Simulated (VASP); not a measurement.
# SrTiO3 in VASP: single point with PBE+U

Aim: the single point of SrTiO3 with PBE+U.

Everything below comes from runs of VASP 6.6.1. Logs are shortened: lines on timing, memory, paths and dates and some standing lists are left out, and cuts for length are marked.

### Step 1. The cell of the first run

The typed cell holds 5 atoms: a = 3.947 Å, b = 3.947 Å, c = 3.947 Å, α = 90.00°, β = 90.00°, γ = 90.00°.

### Step 2. Single point, PBE+U

INCAR reads:

```
PREC = Accurate ; ENCUT = 1340
EDIFF = 1E-6 ; ISMEAR = 0
SIGMA = 0.05 ; LREAL = False
LASPH = True ; NELM = 200
ALGO = Normal ; ISIF = 2
LWAVE = False ; LCHARG = False
LMAXMIX = 4 ; LDAU = True
LDAUTYPE = 2 ; LDAUL = -1 2 -1
LDAUU = 0 4 0 ; LDAUJ = 0 0 0
LDAUPRINT = 1 ; GGA = PE
NBANDS = 28 ; GGA_COMPAT = False
```

KPOINTS reads:

```
regular mesh
0
Gamma
  6 6 6
```

POSCAR reads:

```
SrTiO3
1.0
    3.9471047620      0.0000000000      0.0000000000
    0.0000000000      3.9471047620      0.0000000000
    0.0000000000      0.0000000000      3.9471047620
Sr Ti O
1 1 3
Direct
    0.0005518152      0.0002714418     -0.0005453079
    0.5005463972      0.5002721768      0.4994771844
   -0.0003376210      0.4998182317      0.5003800023
    0.4996628458     -0.0001698865      0.5003608807
    0.4995765629      0.4998080361      0.0003272404
```

Potentials or basis: VASP PAW PBE potentials, release 64 (Sr_sv, Ti_sv, O_h).

Launch:

```console
cat potpaw_PBE.64/Sr_sv/POTCAR potpaw_PBE.64/Ti_sv/POTCAR potpaw_PBE.64/O_h/POTCAR > POTCAR
mpirun -np 1 vasp_std > vasp.out
```

OUTCAR:

```text
PREC = Accurate
   ENCUT = 1340
   EDIFF = 1E-6
   ISMEAR = 0
   LREAL = False
   LASPH = True
   NELM = 200
   ISIF = 2
   GGA = PE

 ion  position               nearest neighbor table
   1  0.001  0.000  0.999-   4 2.79   5 2.79   3 2.79   5 2.79   3 2.79   4 2.79   4 2.79   3 2.79
                             5 2.79   3 2.79   5 2.80   4 2.80   2 3.42   2 3.42   2 3.42   2 3.42
   2  0.501  0.500  0.499-   3 1.97   5 1.97   4 1.97   4 1.98   5 1.98   3 1.98   1 3.42   1 3.42
                             1 3.42   1 3.42   1 3.42   1 3.42   1 3.42   1 3.42
   3  1.000  0.500  0.500-   2 1.97   2 1.98   1 2.79   1 2.79   1 2.79   1 2.79
   4  0.500  1.000  0.500-   2 1.97   2 1.98   1 2.79   1 2.79   1 2.79   1 2.80
   5  0.500  0.500  0.000-   2 1.97   2 1.98   1 2.79   1 2.79   1 2.79   1 2.80

  LATTYP: Found a simple cubic cell.
 ALAT       =     3.9471047620

  Lattice vectors:

 A1 = (   3.9471047620,   0.0000000000,   0.0000000000)
 A2 = (   0.0000000000,   3.9471047620,   0.0000000000)
 A3 = (   0.0000000000,   0.0000000000,   3.9471047620)

Analysis of symmetry for initial positions (statically):
=====================================================================
 Subroutine PRICEL returns:
 Original cell was already a primitive cell.

 Routine SETGRP: Setting up the symmetry group for a
 simple cubic supercell.

 Subroutine GETGRP returns: Found  1 space group operations
 (whereof  1 operations were pure point group operations)
 out of a pool of 48 trial point group operations.

The static configuration has the point symmetry C_1 .

Analysis of symmetry for dynamics (positions and initial velocities):
=====================================================================
 Subroutine PRICEL returns:
 Original cell was already a primitive cell.

 Routine SETGRP: Setting up the symmetry group for a
 simple cubic supercell.

 Subroutine GETGRP returns: Found  1 space group operations
 (whereof  1 operations were pure point group operations)
 out of a pool of 48 trial point group operations.

The dynamic configuration has the point symmetry C_1 .

 Subroutine INISYM returns: Found  1 space group operations
 (whereof  1 operations are pure point group operations),
 and found     1 'primitive' translations

----------------------------------------------------------------------------------------

                                     Primitive cell

  volume of cell :      61.4945

  direct lattice vectors                    reciprocal lattice vectors
     3.947104762  0.000000000  0.000000000     0.253350256  0.000000000  0.000000000
     0.000000000  3.947104762  0.000000000     0.000000000  0.253350256  0.000000000
     0.000000000  0.000000000  3.947104762     0.000000000  0.000000000  0.253350256

  length of vectors
     3.947104762  3.947104762  3.947104762     0.253350256  0.253350256  0.253350256

  position of ions in fractional coordinates (direct lattice)
     0.000551815  0.000271442  0.999454692
     0.500546397  0.500272177  0.499477184
     0.999662379  0.499818232  0.500380002
     0.499662846  0.999830114  0.500360881
     0.499576563  0.499808036  0.000327240

  ion indices of the primitive-cell ions
   primitive index   ion index
                 1           1
                 2           2
                 3           3
                 4           4
                 5           5

----------------------------------------------------------------------------------------

 KPOINTS: regular mesh

Automatic generation of k-mesh.
 Grid dimensions read from file:
 generate k-points for:    6    6    6

[... 48 lines left out ...]
   dimension x,y,z NGX =    48 NGY =   48 NGZ =   48
   dimension x,y,z NGXF=    96 NGYF=   96 NGZF=   96
   ions per type =               1   1   3
   NGX,Y,Z   is equivalent  to a cutoff of  20.22, 20.22, 20.22 a.u.
   NGXF,Y,Z  is equivalent  to a cutoff of  40.43, 40.43, 40.43 a.u.
 SYSTEM =  unknown system
   PREC   = accura    normal or accurate (medium, high low for compatibility)
   ISTART =      0    job   : 0-new  1-cont  2-samecut
   ICHARG =      2    charge: 1-file 2-atom 10-const
   ISPIN  =      1    spin polarized calculation?
   LNONCOLLINEAR =      F non collinear calculations
   LSORBIT =      F    spin-orbit coupling
   LASPH  =      T    aspherical Exc in radial PAW
   ENCUT  = 1340.0 eV  98.49 Ry    9.92 a.u.  11.78 11.78 11.78*2*pi/ulx,y,z
   NELM   =    200;   NELMIN=  2; NELMDL= -5     # of ELM steps
   EDIFF  = 0.1E-05   stopping-criterion for ELM
   LREAL  =      F    real-space projection
   EDIFFG = 0.1E-04   stopping-criterion for IOM
   NSW    =      0    number of steps for IOM
   IBRION =     -1    ionic relax: 0-MD 1-quasi-New 2-CG
   NFREE  =      0    steps in history (QN), initial steepest desc. (CG)
   ISIF   =      2    stress and relaxation
   ISYM   =      2    0-nonsym 1-usesym 2-fastsym
   POTIM  = 0.5000    time-step for ionic-motion
   TEBEG  =    0.0;   TEEND  =   0.0 temperature during run
   PSTRESS=    0.0 pullay stress
   NELECT =      40.0000    total number of electrons
   NUPDOWN=      -1.0000    fix difference up-down
   EMIN   =  10.00;   EMAX   =-10.00  energy-range for DOS
   EFERMI =   0.00;   METHOD = LEGACY
   ISMEAR =     0;   SIGMA  =   0.05  broadening in eV -4-tet -1-fermi 0-gaus
   EFERMI_NEDOS =   21; number of points for ismear=-14 and -15
   IALGO  =     38    algorithm
   IMIX   =      4    mixing-type and parameters
     AMIX     =   0.40;   BMIX     =  1.00
     AMIX_MAG =   1.60;   BMIX_MAG =  1.00
  volume/ion in A,a.u.               =      12.30        83.00
  Fermi-wavevector in a.u.,A,eV,Ry     =   1.418457  2.680495 27.375198  2.012020
  Thomas-Fermi vector in A             =   2.539580
   LORBIT       =      0    0 simple, 1 ext, 2 COOP (PROOUT), +10 PAW based schemes
 LDA+U is selected, type is set to LDAUTYPE =  2
   angular momentum for each species LDAUL =    -1    2   -1
   U (eV)           for each species LDAUU =   0.0  4.0  0.0
   J (eV)           for each species LDAUJ =   0.0  0.0  0.0
   GGA     = PE    functional components
   LHFCALC =     F    Hartree Fock is set to
   AEXX    =    0.0000 exact exchange contribution
   IVDW    =     0    specifies the selected vdW correction
   LEPSILON=     F    determine dielectric tensor
   LRPA    =     F    only Hartree local field effects (RPA)
 non-spin polarized calculation
 Gauss-broadening in eV      SIGMA  =   0.05
  energy-cutoff  :     1340.00
  volume of cell :       61.49
 maximum number of plane-waves:      6892
   NGX = 23   NGY = 23   NGZ = 23

atom =   2  type =  2  l = 2

 onsite density matrix

spin component  1

  0.1021  0.0000  0.0000  0.0000 -0.0000
  0.0000  0.1021  0.0000 -0.0000 -0.0000
  0.0000  0.0000  0.2476  0.0000 -0.0000
  0.0000 -0.0000  0.0000  0.1021  0.0000
 -0.0000 -0.0000 -0.0000  0.0000  0.2476

spin component  2

  0.1021  0.0000  0.0000  0.0000 -0.0000
  0.0000  0.1021  0.0000 -0.0000 -0.0000
  0.0000  0.0000  0.2476  0.0000 -0.0000
  0.0000 -0.0000  0.0000  0.1021  0.0000
 -0.0000 -0.0000 -0.0000  0.0000  0.2476

 occupancies and eigenvectors

  o =  0.1021  v =  0.5987 -0.7974 -0.0000 -0.0748 -0.0000  0.0000  0.0000  0.0000  0.0000  0.0000      0.0000  0.0000  0.0000  0.0000  0.0000  0.0000  0.0000  0.0000  0.0000  0.0000
  o =  0.1021  v =  0.0000  0.0000  0.0000  0.0000  0.0000  0.5987 -0.7974 -0.0000 -0.0748 -0.0000      0.0000  0.0000  0.0000  0.0000  0.0000  0.0000  0.0000  0.0000  0.0000  0.0000
  o =  0.1021  v =  0.0000  0.0000  0.0000  0.0000  0.0000 -0.7987 -0.6014  0.0000  0.0183 -0.0000      0.0000  0.0000  0.0000  0.0000  0.0000  0.0000  0.0000  0.0000  0.0000  0.0000
  o =  0.1021  v = -0.7987 -0.6014  0.0000  0.0183 -0.0000  0.0000  0.0000  0.0000  0.0000  0.0000      0.0000  0.0000  0.0000  0.0000  0.0000  0.0000  0.0000  0.0000  0.0000  0.0000
  o =  0.1021  v = -0.0596  0.0488  0.0000 -0.9970  0.0000  0.0000  0.0000  0.0000  0.0000  0.0000      0.0000  0.0000  0.0000  0.0000  0.0000  0.0000  0.0000  0.0000  0.0000  0.0000
  o =  0.1021  v =  0.0000  0.0000  0.0000  0.0000  0.0000 -0.0596  0.0488  0.0000 -0.9970  0.0000      0.0000  0.0000  0.0000  0.0000  0.0000  0.0000  0.0000  0.0000  0.0000  0.0000
  o =  0.2476  v = -0.0000  0.0000 -0.5642 -0.0000 -0.8256  0.0000  0.0000  0.0000  0.0000  0.0000      0.0000  0.0000  0.0000  0.0000  0.0000  0.0000  0.0000  0.0000  0.0000  0.0000
  o =  0.2476  v =  0.0000  0.0000  0.0000  0.0000  0.0000 -0.0000  0.0000 -0.5642 -0.0000 -0.8256      0.0000  0.0000  0.0000  0.0000  0.0000  0.0000  0.0000  0.0000  0.0000  0.0000
  o =  0.2476  v =  0.0000  0.0000  0.0000  0.0000  0.0000  0.0000  0.0000  0.8256 -0.0000 -0.5642      0.0000  0.0000  0.0000  0.0000  0.0000  0.0000  0.0000  0.0000  0.0000  0.0000
  o =  0.2476  v =  0.0000  0.0000  0.8256 -0.0000 -0.5642  0.0000  0.0000  0.0000  0.0000  0.0000      0.0000  0.0000  0.0000  0.0000  0.0000  0.0000  0.0000  0.0000  0.0000  0.0000

 number of electron      40.0000004 magnetization

 Free energy of the ion-electron system (eV)
  ---------------------------------------------------
  ext. energy  EPLUGINS =         0.00000000
  ---------------------------------------------------
  free energy    TOTEN  =       -37.43115626 eV

  energy without entropy =      -37.43115626  energy(sigma->0) =      -37.43115626

 E-fermi :   4.6427     XC(G=0): -11.1140

 val. band max:        4.4109146265   @ k =   0.5000   0.5000   0.5000
 cond. band min:       6.7243649533   @ k =   0.0000   0.0000   0.0000
 fundamental gap:      2.3134503268
 Fermi energy:         4.6427145206

 k-point     1 :       0.0000    0.0000    0.0000
  band No.  band energies     occupation
      1     -53.2360      2.00000
      2     -29.4126      2.00000
      3     -29.4126      2.00000
      4     -29.4126      2.00000
      5     -28.4729      2.00000
      6     -12.9601      2.00000
[... 733 lines left out ...]
     27      11.5685      0.00000
     28      12.4750      0.00000

 [... further k-points ...]
[... 5 lines left out ...]
  --------------------------------------------------------------------------------------
  -------------------------------------------------------------------------------------
  Total        0.9724480      0.9717546      0.9724344      0.0000927     -0.0000850     -0.0001621
  in kB       25.3361722     25.3181079     25.3358195      0.0024159     -0.0022144     -0.0042228
  external PRESSURE =      25.3300332 kB  Pullay stress =       0.0000000 kB

 VOLUME and BASIS-vectors are now :
 -----------------------------------------------------------------------------
  energy-cutoff  :     1340.00
  volume of cell :       61.49
      direct lattice vectors                 reciprocal lattice vectors
     3.947104762  0.000000000  0.000000000     0.253350256  0.000000000  0.000000000
     0.000000000  3.947104762  0.000000000     0.000000000  0.253350256  0.000000000
     0.000000000  0.000000000  3.947104762     0.000000000  0.000000000  0.253350256

 POSITION                                       TOTAL-FORCE (eV/Angst)
 -----------------------------------------------------------------------------------
      0.00218      0.00107      3.94495        -0.001310     -0.000620      0.001486
      1.97571      1.97463      1.97149        -0.013144     -0.006596      0.012442
      3.94577      1.97283      1.97505         0.012825      0.000256     -0.000929
      1.97222      3.94643      1.97498         0.000260      0.006572     -0.000674
      1.97188      1.97279      0.00129         0.001369      0.000389     -0.012326
 -----------------------------------------------------------------------------------
    total drift:                                0.000273      0.000129     -0.000270

  FREE ENERGIE OF THE ION-ELECTRON SYSTEM (eV)
  ---------------------------------------------------
  free  energy   TOTEN  =       -37.4311562644 eV

  energy  without entropy=      -37.4311562644  energy(sigma->0) =      -37.43115626
```

Wall time 5.6 min (1 thread of Intel Xeon 6975P-C (Granite Rapids), shared host); peak memory 0.89 GiB.

Results:

```yaml
Free_energy: -37.4312 eV
Pressure: 2.5 GPa
Largest_force: 0.019 eV/Å
Band_gap_on_the_k_mesh: 2.31 eV (least direct gap 2.74 eV)
```

Forces in eV/Å, atoms in the order of the input:
```
Sr  -0.001 -0.001  0.001
Ti  -0.013 -0.007  0.012
O    0.013  0.000 -0.001
O    0.000  0.007 -0.001
O    0.001  0.000 -0.012
```

Eigenvalues of the final occupation matrices:
```tsv
site	spin	trace	eigenvalues
site 2 d	1	0.80	0.10 0.10 0.10 0.25 0.25
site 2 d	2	0.80	0.10 0.10 0.10 0.25 0.25
```

A k mesh can miss the band edges.
